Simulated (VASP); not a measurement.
Write the native input for VASP 6.6.1 that does the following.

| Property | Result |
| --- | --- |
| Task | single point |
| Functional | PBE |
| Potentials or basis | VASP PAW PBE potentials, release 64 (Ba_sv, S) |
| Cutoff | 520 eV |
| k mesh | 8 × 8 × 6 |
| Occupations | gaussian, width 0.05 eV |
| Spin | no spin polarisation |
| Dipole correction | no |
| Further INCAR settings | ALGO = Normal; EDIFF = 1e-06; NBANDS = 24 |

The structure of BaS lies in POSCAR:

```
BaS
1.0
    4.3777650345      0.0000000000      0.0000000000
   -2.1888825173      3.7912557317      0.0000000000
    0.0000000000      0.0000000000      7.7194884965
Ba S
2 2
Direct
    0.3333333333      0.6666666667      0.2500000000
    0.6666666667      0.3333333333      0.7500000000
    0.0000000000      0.0000000000      0.0000000000
    0.0000000000      0.0000000000      0.5000000000
```

One way to write it, as run:

INCAR

```
PREC = Accurate
ENCUT = 520
EDIFF = 1E-6
ISMEAR = 0
SIGMA = 0.05
LREAL = F
LASPH = T
NELM = 100
ALGO = Normal
ISIF = 2
LWAVE = F
LCHARG = F
GGA = PE
NBANDS = 24
```

KPOINTS

```
regular mesh
0
Gamma
  8 8 6
```

Potentials or basis: VASP PAW PBE potentials, release 64 (Ba_sv, S).

Launch:

```sh
$ cat potpaw_PBE.64/Ba_sv/POTCAR potpaw_PBE.64/S/POTCAR > POTCAR
$ mpirun -np 1 vasp_std > vasp.out
```

It gave:

| Property | Result |
| --- | --- |
| Pressure | 1.5 GPa |
| Band gap on the k mesh | 1.89 eV (least direct gap 2.19 eV) |

Caveat: spin-orbit coupling is left out, which moves the levels of the heavy elements.

Run time: 110 s on 1 thread of Intel(R) Xeon(R) Platinum 8259CL CPU @ 2.50GHz (Skylake/Cascade Lake) (shared host), peak memory 0.32 GiB.
